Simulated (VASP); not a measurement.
# TiAl3 (Pm) in VASP: single point with PBEsol

Aim: the single point of TiAl3 with PBEsol.

Program: VASP 6.6.1. These are calculated values, not measurements. Logs are shortened: lines on timing, memory, paths and dates and some standing lists are left out, and cuts for length are marked.

## Step 1: The cell of the first run

It takes space group Pm (No. 6, monoclinic). The conventional cell has a = 3.948 Å, b = 3.948 Å, c = 11.950 Å, α = 90.00°, β = 97.59°, γ = 90.00°. Ti (site symmetry m) has 12 Al at 2.79 Å within 3.7 Å. Within 3.7 Å of Ti (site symmetry m) lie 12 Al at 2.79 Å. Within 2.8 Å of Ti (site symmetry m) lie 9 Al at 2.01 to 2.79 Å. Within 2.8 Å of Al (site symmetry m) lie 3 Ti at 2.01 to 2.79 Å and 6 Al at 2.79 Å. Within 3.7 Å of Al (site symmetry m) lie 8 Al at 2.79 Å and 4 Ti at 2.79 Å. Al (site symmetry m) has 4 Ti at 2.79 Å and 8 Al at 2.79 Å within 3.7 Å. Within 2.8 Å of Al (site symmetry m) lie 7 Al at 2.01 to 2.79 Å and 2 Ti at 2.79 Å. Al (site symmetry m) has 8 Al at 2.79 Å and 4 Ti at 2.79 Å within 3.7 Å.

## Step 2: Single point, PBEsol (the part above a cut slid along it)

INCAR

```
SYSTEM = TiAl3
  PREC = Accurate
  ENCUT = 500
  EDIFF = 1E-6
  ISMEAR = 0
  SIGMA = 0.15
  LREAL = .FALSE.
  LASPH = .TRUE.
  NELM = 120
  ALGO = Normal
  ISIF = 2
  LWAVE = .FALSE.
  LCHARG = .TRUE.
  GGA = PS
  LELF = .TRUE.
  LVHAR = .TRUE.
  NBANDS = 44
  GGA_COMPAT = .FALSE.
```

KPOINTS

```
Automatic mesh
0
G
  12 12 4
  0 0 0
```

POSCAR

```
TiAl3
1.0
    0.0000000000     -3.9483448101      0.0000000000
    0.0000000000      0.0000000000     -3.9483448101
   11.8450344303     -1.5793379240      0.0000000000
Ti Al
3 9
Direct
   -0.0999933333      1.0000000000      0.2499833333
   -0.2333266667      1.0000000000      0.5833166667
   -0.3666600000      1.0000000000      0.9166500000
    0.4666733333      0.0000000000      0.0833166667
    0.3333400000      0.0000000000      0.4166500000
    0.2000066667      0.0000000000      0.7499833333
   -0.0333266667      0.5000000000      0.0833166667
   -0.1666600000      0.5000000000      0.4166500000
   -0.2999933333      0.5000000000      0.7499833333
    0.1333400000      0.5000000000      0.9166500000
    0.4000066667      0.5000000000      0.2499833333
    0.2666733333      0.5000000000      0.5833166667
```

Potentials or basis: VASP PAW PBE potentials, release 64 (Ti_sv, Al).

Command:

```console
$ cat potpaw_PBE.64/Ti_sv/POTCAR potpaw_PBE.64/Al/POTCAR > POTCAR
$ mpirun -np 1 vasp_std > vasp.out
```

OUTCAR:

```text
SYSTEM = TiAl3
   PREC = Accurate
   ENCUT = 500
   EDIFF = 1E-6
   ISMEAR = 0
   LREAL = .FALSE.
   LASPH = .TRUE.
   NELM = 120
   ISIF = 2
   GGA = PS

 ion  position               nearest neighbor table
   1  0.900  0.000  0.250-   4 2.79   7 2.79   7 2.79   4 2.79  11 2.79  11 2.79  11 2.79  11 2.79
                             5 2.79   8 2.79   8 2.79   5 2.79
   2  0.767  0.000  0.583-   6 2.79   9 2.79   9 2.79   6 2.79  12 2.79  12 2.79  12 2.79  12 2.79
                             5 2.79   8 2.79   8 2.79   5 2.79
   3  0.633  0.000  0.917-   4 2.01  10 2.79  10 2.79  10 2.79  10 2.79   6 2.79   9 2.79   9 2.79
                             6 2.79
   4  0.467  0.000  0.083-   3 2.01   1 2.79  11 2.79  11 2.79   1 2.79   7 2.79   7 2.79   7 2.79
                             7 2.79  10 3.21  10 3.21
   5  0.333  0.000  0.417-   8 2.79   8 2.79   8 2.79   8 2.79   1 2.79   2 2.79  11 2.79  11 2.79
                            12 2.79  12 2.79   1 2.79   2 2.79
   6  0.200  0.000  0.750-   2 2.79  12 2.79  12 2.79   2 2.79   9 2.79   9 2.79   9 2.79   9 2.79
                             3 2.79  10 2.79  10 2.79   3 2.79
   7  0.967  0.500  0.083-  10 2.01  11 2.79   1 2.79   1 2.79  11 2.79   4 2.79   4 2.79   4 2.79
                             4 2.79
   8  0.833  0.500  0.417-   5 2.79   5 2.79   5 2.79   5 2.79  11 2.79  12 2.79   1 2.79   1 2.79
                             2 2.79   2 2.79  11 2.79  12 2.79
   9  0.700  0.500  0.750-  12 2.79   2 2.79   2 2.79  12 2.79   6 2.79   6 2.79   6 2.79   6 2.79
                            10 2.79   3 2.79   3 2.79  10 2.79
  10  0.133  0.500  0.917-   7 2.01   3 2.79   3 2.79   3 2.79   3 2.79   9 2.79   6 2.79   6 2.79
                             9 2.79   4 3.21   4 3.21
  11  0.400  0.500  0.250-   7 2.79   4 2.79   4 2.79   7 2.79   1 2.79   1 2.79   1 2.79   1 2.79
                             8 2.79   5 2.79   5 2.79   8 2.79
  12  0.267  0.500  0.583-   9 2.79   6 2.79   6 2.79   9 2.79   2 2.79   2 2.79   2 2.79   2 2.79
                             8 2.79   5 2.79   5 2.79   8 2.79

  LATTYP: Found a simple monoclinic cell.
 ALAT       =     3.9483448101
 B/A-ratio  =     1.0000000000
 C/A-ratio  =     3.0265491901
 COS(beta)  =    -0.1321637201

  Lattice vectors:

 A1 = (   0.0000000000,  -3.9483448101,   0.0000000000)
 A2 = (   0.0000000000,   0.0000000000,   3.9483448101)
 A3 = ( -11.8450344303,   1.5793379240,   0.0000000000)

Analysis of symmetry for initial positions (statically):
=====================================================================
 Subroutine PRICEL returns:
 Original cell was already a primitive cell.

 Routine SETGRP: Setting up the symmetry group for a
 simple monoclinic supercell.

 Subroutine GETGRP returns: Found  2 space group operations
 (whereof  2 operations were pure point group operations)
 out of a pool of  4 trial point group operations.

The static configuration has the point symmetry C_1h.

Analysis of symmetry for dynamics (positions and initial velocities):
=====================================================================
 Subroutine PRICEL returns:
 Original cell was already a primitive cell.

 Routine SETGRP: Setting up the symmetry group for a
 simple monoclinic supercell.

 Subroutine GETGRP returns: Found  2 space group operations
 (whereof  2 operations were pure point group operations)
 out of a pool of  4 trial point group operations.

The dynamic configuration has the point symmetry C_1h.

 Subroutine INISYM returns: Found  2 space group operations
 (whereof  2 operations are pure point group operations),
 and found     1 'primitive' translations

----------------------------------------------------------------------------------------

                                     Primitive cell

  volume of cell :     184.6573

  direct lattice vectors                    reciprocal lattice vectors
     0.000000000 -3.948344810  0.000000000    -0.033769425 -0.253270686  0.000000000
     0.000000000  0.000000000 -3.948344810     0.000000000  0.000000000 -0.253270686
    11.845034430 -1.579337924  0.000000000     0.084423562  0.000000000  0.000000000

  length of vectors
     3.948344810  3.948344810 11.949859787     0.255512064  0.253270686  0.084423562
[... 37 lines left out ...]

 Generating k-lattice:

  Cartesian coordinates                     Fractional coordinates (reciprocal lattice)
    -0.002814119 -0.021105891  0.000000000     0.083333333  0.000000000  0.000000000
     0.000000000  0.000000000 -0.021105891     0.000000000  0.083333333  0.000000000
     0.021105891  0.000000000  0.000000000     0.000000000  0.000000000  0.250000000

  Length of vectors
     0.021292672  0.021105891  0.021105891

  Shift w.r.t. Gamma in fractional coordinates (k-lattice)
     0.000000000  0.000000000  0.000000000

 Subroutine IBZKPT returns following result:
 ===========================================

 Found    182 irreducible k-points:

 Following reciprocal coordinates:
            Coordinates               Weight
  0.000000  0.000000  0.000000      1.000000
  0.083333  0.000000  0.000000      2.000000
  0.166667  0.000000  0.000000      2.000000
  0.250000  0.000000  0.000000      2.000000
  0.333333  0.000000  0.000000      2.000000
  0.416667  0.000000  0.000000      2.000000
[... 16 lines left out ...]
  0.083333  0.250000  0.000000      4.000000
  0.166667  0.250000  0.000000      4.000000
 [... further k-points ...]
   k-points           NKPTS =    182   k-points in BZ     NKDIM =    182   number of bands    NBANDS=     44
   number of dos      NEDOS =    301   number of ions     NIONS =     12
   total plane-waves  NPLWV =  81000
   dimension x,y,z NGX =    30 NGY =   30 NGZ =   90
   dimension x,y,z NGXF=    60 NGYF=   60 NGZF=  180
   ions per type =               3   9
   NGX,Y,Z   is equivalent  to a cutoff of  12.63, 12.63, 12.52 a.u.
   NGXF,Y,Z  is equivalent  to a cutoff of  25.26, 25.26, 25.04 a.u.
 SYSTEM =  TiAl3
   PREC   = accura    normal or accurate (medium, high low for compatibility)
   ISTART =      0    job   : 0-new  1-cont  2-samecut
   ICHARG =      2    charge: 1-file 2-atom 10-const
   ISPIN  =      1    spin polarized calculation?
   LNONCOLLINEAR =      F non collinear calculations
   LSORBIT =      F    spin-orbit coupling
   LASPH  =      T    aspherical Exc in radial PAW
   ENCUT  =  500.0 eV  36.75 Ry    6.06 a.u.   7.20  7.20 21.79*2*pi/ulx,y,z
   NELM   =    120;   NELMIN=  2; NELMDL= -5     # of ELM steps
   EDIFF  = 0.1E-05   stopping-criterion for ELM
   LREAL  =      F    real-space projection
   EDIFFG = 0.1E-04   stopping-criterion for IOM
   NSW    =      0    number of steps for IOM
   IBRION =     -1    ionic relax: 0-MD 1-quasi-New 2-CG
   NFREE  =      0    steps in history (QN), initial steepest desc. (CG)
   ISIF   =      2    stress and relaxation
   ISYM   =      2    0-nonsym 1-usesym 2-fastsym
   POTIM  = 0.5000    time-step for ionic-motion
   TEBEG  =    0.0;   TEEND  =   0.0 temperature during run
   PSTRESS=    0.0 pullay stress
   NELECT =      63.0000    total number of electrons
   NUPDOWN=      -1.0000    fix difference up-down
   EMIN   =  10.00;   EMAX   =-10.00  energy-range for DOS
   EFERMI =   0.00;   METHOD = LEGACY
   ISMEAR =     0;   SIGMA  =   0.15  broadening in eV -4-tet -1-fermi 0-gaus
   EFERMI_NEDOS =   21; number of points for ismear=-14 and -15
   IALGO  =     38    algorithm
   IMIX   =      4    mixing-type and parameters
     AMIX     =   0.40;   BMIX     =  1.00
     AMIX_MAG =   1.60;   BMIX_MAG =  1.00
  volume/ion in A,a.u.               =      15.39       103.84
  Fermi-wavevector in a.u.,A,eV,Ry     =   1.143930  2.161715 17.804261  1.308576
  Thomas-Fermi vector in A             =   2.280624
   LORBIT       =      0    0 simple, 1 ext, 2 COOP (PROOUT), +10 PAW based schemes
   GGA     = PS    functional components
   LHFCALC =     F    Hartree Fock is set to
   AEXX    =    0.0000 exact exchange contribution
   IVDW    =     0    specifies the selected vdW correction
   LEPSILON=     F    determine dielectric tensor
   LRPA    =     F    only Hartree local field effects (RPA)
 non-spin polarized calculation
 Gauss-broadening in eV      SIGMA  =   0.15
  energy-cutoff  :      500.00
  volume of cell :      184.66
 maximum number of plane-waves:      4720
 NGX is ok and might be reduce to    30

 number of electron      62.9999985 magnetization

 Free energy of the ion-electron system (eV)
  ---------------------------------------------------
  ext. energy  EPLUGINS =         0.00000000
  ---------------------------------------------------
  free energy    TOTEN  =       -61.37007274 eV

  energy without entropy =      -61.29159345  energy(sigma->0) =      -61.33083309

 E-fermi :   8.9414     XC(G=0): -10.9121

 val. band max:        8.9406877514   @ k =   0.5000   0.5000   0.2500
 cond. band min:       8.9490769440   @ k =   0.4167   0.5000   0.5000
 fundamental gap:      0.0083891926
 Fermi energy:         8.9414280324

 k-point     1 :       0.0000    0.0000    0.0000
  band No.  band energies     occupation
      1     -47.7573      2.00000
      2     -47.6890      2.00000
      3     -47.4365      2.00000
      4     -24.1786      2.00000
      5     -24.1684      2.00000
      6     -24.1550      2.00000
[... 1093 lines left out ...]
     42      11.5359      0.00000
     43      11.7467      0.00000

 [... further k-points ...]

 [bands above 43 left out]

------------------------ aborting loop because EDIFF is reached ----------------------------------------

  FORCE on cell =-STRESS in cart. coord.  units (eV):
  Direction    XX          YY          ZZ          XY          YZ          ZX
  --------------------------------------------------------------------------------------
  -------------------------------------------------------------------------------------
  Total       32.5896323      0.5656759     -2.3788075      7.6179894      0.0000000      0.0000000
  in kB      282.7636445      4.9080819    -20.6397017     66.0974149      0.0000000      0.0000000
  external PRESSURE =      89.0106749 kB  Pullay stress =       0.0000000 kB

 VOLUME and BASIS-vectors are now :
 -----------------------------------------------------------------------------
  energy-cutoff  :      500.00
  volume of cell :      184.66
      direct lattice vectors                 reciprocal lattice vectors
     0.000000000 -3.948344810  0.000000000    -0.033769425 -0.253270686  0.000000000
     0.000000000  0.000000000 -3.948344810     0.000000000  0.000000000 -0.253270686
    11.845034430 -1.579337924  0.000000000     0.084423562  0.000000000  0.000000000

 POSITION                                       TOTAL-FORCE (eV/Angst)
 -----------------------------------------------------------------------------------
      2.96106     -3.94834      0.00000         0.873896      0.104937      0.000000
      6.90941     -3.94834      0.00000        -0.150365     -0.000879      0.000000
     10.85775     -3.94834      0.00000        -8.309154     -2.329025      0.000000
      0.98689     -1.97417      0.00000         8.116334      2.135128      0.000000
      4.93523     -1.97417      0.00000        -0.011867     -0.017380      0.000000
      8.88358     -1.97417      0.00000         0.155314      0.106986      0.000000
      0.98689     -3.94834     -1.97417         6.484818      1.629119      0.000000
      4.93523     -3.94834     -1.97417        -0.036841      0.014803      0.000000
      8.88358     -3.94834     -1.97417         0.124142      0.001737      0.000000
     10.85775     -1.97417     -1.97417        -7.305967     -1.733161      0.000000
      2.96106     -1.97417     -1.97417         0.063315      0.071800      0.000000
      6.90941     -1.97417     -1.97417        -0.003625      0.015935      0.000000
 -----------------------------------------------------------------------------------
    total drift:                                0.000159      0.000365     -0.000000

  FREE ENERGIE OF THE ION-ELECTRON SYSTEM (eV)
  ---------------------------------------------------
  free  energy   TOTEN  =       -61.3700727396 eV

  energy  without entropy=      -61.2915934483  energy(sigma->0) =      -61.33083309
```

Wall time 21 min (1 thread of Intel Xeon Platinum 8488C (Sapphire Rapids), shared host); peak memory 1 GiB.

Results:

| Item | Value |
| --- | --- |
| Free energy | -61.3701 eV |
| Pressure | 8.9 GPa |
| Largest force | 8.629 eV/Å |
| Band gap on the k mesh | zero (an odd number of electrons rules out a gap without spin polarisation) |

Forces in eV/Å, atoms in the order of the input:
```
Ti   0.874  0.105  0.000
Ti  -0.150 -0.001  0.000
Ti  -8.309 -2.329  0.000
Al   8.116  2.135  0.000
Al  -0.012 -0.017  0.000
Al   0.155  0.107  0.000
Al   6.485  1.629  0.000
Al  -0.037  0.015  0.000
Al   0.124  0.002  0.000
Al  -7.306 -1.733  0.000
Al   0.063  0.072  0.000
Al  -0.004  0.016  0.000
```

Stress tensor (GPa, compression positive):
```
28.28  6.61  0.00
 6.61  0.49  0.00
 0.00  0.00 -2.06
```

Caveat: the cell differs from its parent crystal (the part above a cut slid along it); the stress differs along the axes, from -2 to 28 GPa; the PAW data sets were made with another functional, which shifts forces and pressure a little.
